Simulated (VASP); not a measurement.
# Si (a cell with a defect) in VASP: relaxation of the atoms with PBE+D3(BJ)

Aim: the relaxation of the atoms of Si (a cell with a defect) with PBE+D3(BJ).

Program: VASP 6.6.1. These are calculated values, not measurements. Logs are shortened: lines on timing, memory, paths and dates and some standing lists are left out, and cuts for length are marked.

## (1) The cell of the first run

The cell holds a defect, 63 atoms: a = 10.860 Å, b = 10.860 Å, c = 10.860 Å, α = 90.00°, β = 90.00°, γ = 90.00°.

## (2) Relaxation of the atoms, PBE+D3(BJ), collinear spin

INCAR reads:

```
PREC = Accurate
ENCUT = 520
EDIFF = 1E-6
ISMEAR = 0
SIGMA = 0.02
LREAL = Auto
LASPH = T
NELM = 150
ALGO = Normal
ISIF = 2
LWAVE = F
LCHARG = F
ISPIN = 2
MAGMOM = 0 0 0 0 0 0 0 0 0 0 0 0 0 0 0 0 0 0 0 0 0 0 0 0 0 0 0 0 0 1 0 0 0 0 0 0 0 0 0 0 0 0 0 0 0 0 0 0 0 0 0 0 0 0 0 0 0 0 0 0 0 0 0
LORBIT = 11
GGA = PE
IVDW = 12
IBRION = 2
NSW = 80
EDIFFG = -0.03
NELECT = 251.0
LUSENCCL = F
```

KPOINTS reads:

```
regular mesh
0
Gamma
  1 1 1
```

POSCAR reads:

```
Si
1.0
   10.8600000000      0.0000000000      0.0000000000
    0.0000000000     10.8600000000      0.0000000000
    0.0000000000      0.0000000000     10.8600000000
Si
63
Direct
    0.5013370000      0.0028852000     -0.0066211000
    0.6214477000      0.1230543000      0.1214841000
    0.7503037000      0.2520225000      0.0008168000
    0.8735499000      0.3713185000      0.1314547000
    0.7436171000     -0.0050509000      0.2508904000
    0.8713517000      0.1232619000      0.3749262000
    0.0036686000     -0.0024713000      0.0047663000
    0.1229747000      0.1228218000      0.1226594000
    0.2550652000      0.2463154000      0.0026191000
    0.3738445000      0.3773145000      0.1226762000
    0.5039196000      0.4929972000     -0.0006257000
    0.6237031000      0.6237263000      0.1251358000
    0.7515441000      0.7508546000      0.0018868000
    0.8767984000      0.8754553000      0.1206741000
    0.2462462000     -0.0020268000      0.2553762000
    0.3763657000      0.1223455000      0.3732552000
    0.5010098000      0.2522252000      0.2504506000
    0.6235670000      0.3753728000      0.3680297000
    0.7506993000      0.5008891000      0.2509210000
    0.8685087000      0.6292962000      0.3760266000
    0.5051730000      0.0092806000      0.5037137000
    0.6240587000      0.1226722000      0.6263871000
    0.7507595000      0.2542198000      0.4985439000
    0.8769276000      0.3716512000      0.6269216000
    0.7463053000      0.0003420000      0.7492243000
    0.8750224000      0.1281363000      0.8721398000
    0.0015589000      0.5050751000      0.0006293000
    0.1250888000      0.6233702000      0.1215133000
    0.2490017000      0.7496349000     -0.0014998000
    0.3746441000      0.8783427000      0.1274182000
    0.0008291000      0.2501402000      0.2505791000
    0.1288472000      0.3748826000      0.3789980000
    0.2502274000      0.4998664000      0.2480524000
    0.3765632000      0.6285724000      0.3745441000
    0.6223558000      0.8718907000      0.3764989000
    0.0024626000     -0.0003780000      0.4960536000
    0.1214835000      0.1291527000      0.6232664000
    0.2532520000      0.2483369000      0.4975327000
    0.3714357000      0.3753321000      0.6226321000
    0.5013142000      0.5038501000      0.4963322000
    0.6236114000      0.6288456000      0.6248858000
    0.7561626000      0.7475852000      0.4970376000
    0.8735756000      0.8784715000      0.6263759000
    0.2486523000      0.0029524000      0.7480141000
    0.3767557000      0.1293794000      0.8735440000
    0.4944650000      0.2546595000      0.7499509000
    0.6230848000      0.3780841000      0.8729458000
    0.7519256000      0.5018769000      0.7553507000
    0.8761772000      0.6215909000      0.8746628000
    0.0006718000      0.7516735000      0.2491184000
    0.1233796000      0.8772412000      0.3723558000
   -0.0033445000      0.5012409000      0.5026212000
    0.1231478000      0.6230615000      0.6255875000
    0.2494922000      0.7524820000      0.5008699000
    0.3766560000      0.8802796000      0.6240471000
    0.0040091000      0.2454741000      0.7485807000
    0.1250342000      0.3710364000      0.8707371000
    0.2505417000      0.4995652000      0.7492767000
    0.3723626000      0.6306282000      0.8752967000
    0.4966032000      0.7442232000      0.7502852000
    0.6225534000      0.8740244000      0.8737697000
    0.0028251000      0.7525829000      0.7492524000
    0.1261484000      0.8769034000      0.8769641000
```

Potentials or basis: VASP PAW PBE potentials, release 64 (Si).

The run is started by

```sh
$ cat potpaw_PBE.64/Si/POTCAR > POTCAR
$ mpirun -np 1 vasp_gam > vasp.out
```

OUTCAR:

```text
PREC = Accurate
   ENCUT = 520
   EDIFF = 1E-6
   ISMEAR = 0
   LREAL = Auto
   LASPH = T
   NELM = 150
   ISIF = 2
   ISPIN = 2
   LORBIT = 11
   GGA = PE
   IVDW = 12
   IBRION = 2
   NSW = 80
   EDIFFG = -0.03
   NELECT = 251.0
 IVDW          = 12

 ion  position               nearest neighbor table
   1  0.501  0.003  0.993-   2 2.31  61 2.32  45 2.33  30 2.42
   2  0.621  0.123  0.121-   1 2.31   3 2.37  17 2.37   5 2.38
   3  0.750  0.252  0.001-   4 2.34  26 2.37   2 2.37  47 2.39
   4  0.874  0.371  0.131-  31 2.31  19 2.33   3 2.34  27 2.46
   5  0.744  0.995  0.251-  35 2.32   2 2.38   6 2.38  14 2.40
   6  0.871  0.123  0.375-  23 2.35  36 2.36   5 2.38  31 2.39
   7  0.004  0.998  0.005-   8 2.27  14 2.29  63 2.33  26 2.46
   8  0.123  0.123  0.123-   7 2.27   9 2.36  31 2.37  15 2.39
   9  0.255  0.246  0.003-  45 2.31  10 2.32   8 2.36  57 2.42
  10  0.374  0.377  0.123-  11 2.32   9 2.32  33 2.33  17 2.38
  11  0.504  0.493  0.999-  47 2.26  10 2.32  12 2.36  59 2.47
  12  0.624  0.624  0.125-  19 2.36  11 2.36  13 2.37
  13  0.752  0.751  0.002-  14 2.31  12 2.37  61 2.38  49 2.39
  14  0.877  0.875  0.121-   7 2.29  13 2.31  50 2.36   5 2.40
  15  0.246  0.998  0.255-  51 2.26  16 2.34  30 2.36   8 2.39
  16  0.376  0.122  0.373-  15 2.34  21 2.34  38 2.34  17 2.37
  17  0.501  0.252  0.250-  18 2.28  16 2.37   2 2.37  10 2.38
[... 44 lines left out ...]
  62  0.003  0.753  0.749-  53 2.34  63 2.35  43 2.37  49 2.40
  63  0.126  0.877  0.877-   7 2.33  29 2.33  62 2.35  44 2.37

  LATTYP: Found a simple cubic cell.
 ALAT       =    10.8600000000

  Lattice vectors:

 A1 = (  10.8600000000,   0.0000000000,   0.0000000000)
 A2 = (   0.0000000000,  10.8600000000,   0.0000000000)
 A3 = (   0.0000000000,   0.0000000000,  10.8600000000)

Analysis of symmetry for initial positions (statically):
=====================================================================
 Subroutine PRICEL returns:
 Original cell was already a primitive cell.

 Routine SETGRP: Setting up the symmetry group for a
 simple cubic supercell.

 Subroutine GETGRP returns: Found  1 space group operations
 (whereof  1 operations were pure point group operations)
 out of a pool of 48 trial point group operations.

The static configuration has the point symmetry C_1 .

Analysis of symmetry for dynamics (positions and initial velocities):
=====================================================================
 Subroutine PRICEL returns:
 Original cell was already a primitive cell.

 Routine SETGRP: Setting up the symmetry group for a
 simple cubic supercell.

 Subroutine GETGRP returns: Found  1 space group operations
 (whereof  1 operations were pure point group operations)
 out of a pool of 48 trial point group operations.

The dynamic configuration has the point symmetry C_1 .

Analysis of structural, dynamic, and magnetic symmetry:
=====================================================================
 Subroutine PRICEL returns:
 Original cell was already a primitive cell.

 Routine SETGRP: Setting up the symmetry group for a
 simple cubic supercell.

 Subroutine GETGRP returns: Found  1 space group operations
 (whereof  1 operations were pure point group operations)
 out of a pool of 48 trial point group operations.

The overall configuration has the point symmetry C_1 .

 Subroutine INISYM returns: Found  1 space group operations
 (whereof  1 operations are pure point group operations),
 and found     1 'primitive' translations

----------------------------------------------------------------------------------------

                                     Primitive cell

  volume of cell :    1280.8241

  direct lattice vectors                    reciprocal lattice vectors
    10.860000000  0.000000000  0.000000000     0.092081031  0.000000000  0.000000000
     0.000000000 10.860000000  0.000000000     0.000000000  0.092081031  0.000000000
     0.000000000  0.000000000 10.860000000     0.000000000  0.000000000  0.092081031

  length of vectors
[... 169 lines left out ...]
   NGXF,Y,Z  is equivalent  to a cutoff of  25.72, 25.72, 25.72 a.u.
 SYSTEM =  unknown system
   PREC   = accura    normal or accurate (medium, high low for compatibility)
   ISTART =      0    job   : 0-new  1-cont  2-samecut
   ICHARG =      2    charge: 1-file 2-atom 10-const
   ISPIN  =      2    spin polarized calculation?
   LNONCOLLINEAR =      F non collinear calculations
   LSORBIT =      F    spin-orbit coupling
   LASPH  =      T    aspherical Exc in radial PAW
   ENCUT  =  520.0 eV  38.22 Ry    6.18 a.u.  20.19 20.19 20.19*2*pi/ulx,y,z
   NELM   =    150;   NELMIN=  2; NELMDL= -5     # of ELM steps
   EDIFF  = 0.1E-05   stopping-criterion for ELM
   LREAL  =      T    real-space projection
   EDIFFG = -.3E-01   stopping-criterion for IOM
   NSW    =     80    number of steps for IOM
   IBRION =      2    ionic relax: 0-MD 1-quasi-New 2-CG
   NFREE  =      1    steps in history (QN), initial steepest desc. (CG)
   ISIF   =      2    stress and relaxation
   ISYM   =      2    0-nonsym 1-usesym 2-fastsym
   POTIM  = 0.5000    time-step for ionic-motion
   TEBEG  =    0.0;   TEEND  =   0.0 temperature during run
   PSTRESS=    0.0 pullay stress
   NELECT =     251.0000    total number of electrons
   NUPDOWN=      -1.0000    fix difference up-down
   EMIN   =  10.00;   EMAX   =-10.00  energy-range for DOS
   EFERMI =   0.00;   METHOD = LEGACY
   ISMEAR =     0;   SIGMA  =   0.02  broadening in eV -4-tet -1-fermi 0-gaus
   EFERMI_NEDOS =   21; number of points for ismear=-14 and -15
   IALGO  =     38    algorithm
   IMIX   =      4    mixing-type and parameters
     AMIX     =   0.40;   BMIX     =  1.00
     AMIX_MAG =   1.60;   BMIX_MAG =  1.00
  volume/ion in A,a.u.               =      20.33       137.20
  Fermi-wavevector in a.u.,A,eV,Ry     =   0.950903  1.796946 12.302614  0.904217
  Thomas-Fermi vector in A             =   2.079323
   LORBIT       =     11    0 simple, 1 ext, 2 COOP (PROOUT), +10 PAW based schemes
   GGA     = PE    functional components
   LHFCALC =     F    Hartree Fock is set to
   AEXX    =    0.0000 exact exchange contribution
   IVDW    =    12    specifies the selected vdW correction
   LEPSILON=     F    determine dielectric tensor
   LRPA    =     F    only Hartree local field effects (RPA)
 conjugate gradient relaxation of ions
 spin polarized calculation
 Gauss-broadening in eV      SIGMA  =   0.02
  energy-cutoff  :      520.00
  volume of cell :     1280.82
 maximum number of plane-waves:     17229
 NGX is ok and might be reduce to    84

--------------------------------------- Ionic step        1  -------------------------------------------

 number of electron     251.0000000 magnetization       0.9999485

 Free energy of the ion-electron system (eV)
  ---------------------------------------------------
  ext. energy  EPLUGINS =         0.00000000
  ---------------------------------------------------
  free energy    TOTEN  =      -336.92186999 eV

  energy without entropy =     -336.92157140  energy(sigma->0) =     -336.92172069

------------------------ aborting loop because EDIFF is reached ----------------------------------------

 Edisp (eV)  -19.97660

 E6    (eV) :   -11.6951
[... 294 lines left out ...]
  FREE ENERGIE OF THE ION-ELECTRON SYSTEM (eV)
  ---------------------------------------------------
  free  energy   TOTEN  =      -358.0665808794 eV

  energy  without entropy=     -358.0652425857  energy(sigma->0) =     -358.06591173

[... ionic steps 4 to 11 ...]

--------------------------------------- Ionic step       12  -------------------------------------------

 number of electron     250.9999985 magnetization       0.9999719

------------------------ aborting loop because EDIFF is reached ----------------------------------------
[... 201 lines left out ...]
--------------------------------------- Ionic step       14  -------------------------------------------

 number of electron     250.9999986 magnetization       0.9999876

 Free energy of the ion-electron system (eV)
  ---------------------------------------------------
  ext. energy  EPLUGINS =         0.00000000
  ---------------------------------------------------
  free energy    TOTEN  =      -338.24057847 eV

  energy without entropy =     -338.24050908  energy(sigma->0) =     -338.24054377

 E-fermi :   6.2218     XC(G=0):  -9.3171

 val. band max:        6.1766313988   @ k =   0.0000   0.0000   0.0000
 cond. band min:       6.2669409413   @ k =   0.0000   0.0000   0.0000
 fundamental gap:      0.0903095425
 Fermi energy:         6.2217675352

 spin component 1

 k-point     1 :       0.0000    0.0000    0.0000
  band No.  band energies     occupation
      1      -6.2076      1.00000
      2      -5.1615      1.00000
      3      -5.1576      1.00000
      4      -5.1520      1.00000
      5      -5.1506      1.00000
      6      -5.1474      1.00000
[... 129 lines left out ...]
    136       6.8781      0.00000
    137       6.9118      0.00000
 Fermi energy:         6.2217675352

 spin component 2

 k-point     1 :       0.0000    0.0000    0.0000
  band No.  band energies     occupation
      1      -6.1974      1.00000
      2      -5.1570      1.00000
      3      -5.1492      1.00000
      4      -5.1430      1.00000
      5      -5.1384      1.00000
      6      -5.1323      1.00000
[... 129 lines left out ...]
    136       6.8859      0.00000
    137       6.9285      0.00000
 [bands above 137 left out]

------------------------ aborting loop because EDIFF is reached ----------------------------------------

 Edisp (eV)  -19.96423

 E6    (eV) :   -11.6877
[... 88 lines left out ...]
  FREE ENERGIE OF THE ION-ELECTRON SYSTEM (eV)
  ---------------------------------------------------
  free  energy   TOTEN  =      -358.2048041948 eV

  energy  without entropy=     -358.2047348006  energy(sigma->0) =     -358.20476950

 reached required accuracy - stopping structural energy minimisation

 total charge

# of ion       s       p       d       tot
------------------------------------------
    1        0.742   0.941   0.000   1.683
    2        0.739   0.958   0.000   1.697
    3        0.738   0.957   0.000   1.695
    4        0.743   0.942   0.000   1.685
    5        0.742   0.937   0.000   1.679
    6        0.744   0.938   0.000   1.682
[... 55 lines left out ...]
   62        0.748   0.933   0.000   1.681
   63        0.745   0.938   0.000   1.682
--------------------------------------------------
tot         46.824  59.454   0.000 106.278

 magnetization (x)

# of ion       s       p       d       tot
------------------------------------------
    1        0.000   0.001   0.000   0.001
    2        0.001   0.000   0.000   0.001
    3       -0.000   0.000   0.000   0.000
    4        0.001   0.008   0.000   0.010
    5       -0.000  -0.000   0.000  -0.001
    6        0.001   0.004   0.000   0.006
[... 55 lines left out ...]
   62       -0.000   0.005   0.000   0.005
   63        0.000   0.000   0.000   0.001
--------------------------------------------------
tot          0.071   0.311   0.000   0.381
```

Run time: 18 min. Hardware: 1 × NVIDIA H100 80GB with 1 thread of Intel Xeon Platinum 8481C at 2.70GHz (Sapphire Rapids), shared host; peak memory 1.9 GiB.

What came out:

| Quantity | Value |
| --- | --- |
| Free energy | -358.2048 eV |
| Energy gained by relaxing | 20.7 meV/atom |
| Ionic steps | 14 |
| Largest force after relaxing | 0.027 eV/Å |
| Net moment | 1.00 μB per cell |
| Site moments | Si +0.00, +0.01, -0.00, +0.14, +0.02, +0.09 (each value once) μB |
| Valence electrons inside the program's atomic spheres | Si 1.68, 1.70, 1.69, 1.64, 1.63, 1.62 (each value once) |
| Dispersion energy per atom | -0.317 eV |

Forces in eV/Å, atoms in the order of the input:
```
Si   0.009 -0.011  0.009
Si   0.015 -0.002  0.000
Si   0.004 -0.005  0.012
Si  -0.006 -0.012 -0.001
Si  -0.017  0.006  0.013
Si  -0.006 -0.002 -0.012
Si  -0.011  0.008 -0.011
Si  -0.013  0.003  0.000
Si  -0.005  0.010  0.000
Si   0.006  0.020 -0.002
Si   0.003 -0.014 -0.012
Si  -0.013  0.008  0.010
Si  -0.012  0.006  0.001
Si  -0.001  0.002 -0.005
Si  -0.008  0.012 -0.011
Si   0.008 -0.011 -0.014
Si   0.000  0.000  0.002
Si  -0.001 -0.002  0.001
Si   0.001 -0.005 -0.023
Si  -0.008  0.010 -0.008
Si   0.007  0.006  0.004
Si   0.006 -0.009 -0.006
Si   0.006  0.011 -0.007
Si   0.001 -0.006  0.007
Si  -0.001 -0.006  0.010
Si  -0.011  0.009  0.004
Si   0.003  0.004  0.010
Si   0.014 -0.005  0.000
Si   0.015  0.006  0.001
Si   0.021 -0.003  0.017
Si   0.001  0.007  0.012
Si  -0.003 -0.007  0.003
Si   0.004  0.009  0.009
Si  -0.006  0.003 -0.003
Si  -0.015  0.006 -0.003
Si  -0.006  0.006 -0.003
Si  -0.004  0.005  0.013
Si  -0.006  0.003 -0.013
Si   0.002  0.001 -0.004
Si  -0.009  0.016  0.005
Si  -0.007 -0.001  0.004
Si  -0.016 -0.002 -0.008
Si   0.004  0.002 -0.009
Si   0.002 -0.020 -0.008
Si   0.023 -0.006  0.008
Si  -0.003 -0.003 -0.011
Si   0.005 -0.010 -0.008
Si   0.002  0.009 -0.003
Si   0.003 -0.008 -0.007
Si   0.006  0.006 -0.018
Si   0.019 -0.012  0.006
Si  -0.006 -0.014  0.007
Si   0.009 -0.005 -0.008
Si   0.007 -0.013  0.018
Si  -0.002 -0.006 -0.005
Si   0.002  0.007  0.016
Si   0.005  0.012 -0.008
Si  -0.002  0.010  0.014
Si  -0.003  0.015  0.003
Si  -0.012 -0.003  0.012
Si  -0.001 -0.002  0.009
Si   0.001 -0.006 -0.008
Si   0.002 -0.025 -0.002
```

Step by step:
```
step  energy change (eV)  largest force (eV/Å)  pressure (GPa)
   1              0.0000                1.9487           -1.16
   2             -1.1638                0.4969           -1.43
   3             -1.1681                0.4046           -1.43
   4             -1.2435                0.2092           -1.44
   5             -1.2493                0.1940           -1.44
   6             -1.2706                0.1106           -1.46
   7             -1.2784                0.1319           -1.47
   8             -1.2913                0.0814           -1.49
   9             -1.2933                0.0897           -1.50
  10             -1.2990                0.0544           -1.53
  11             -1.3000                0.0561           -1.54
  12             -1.3038                0.0422           -1.56
  13             -1.3041                0.0522           -1.57
  14             -1.3063                0.0273           -1.59
```

Caveat: the k points lie up to 0.58 Å⁻¹ apart; the cell carries a net charge on a neutralising background, which shifts energy and pressure; the cell is charged against a uniform background, so pressure and absolute levels hang on convention.
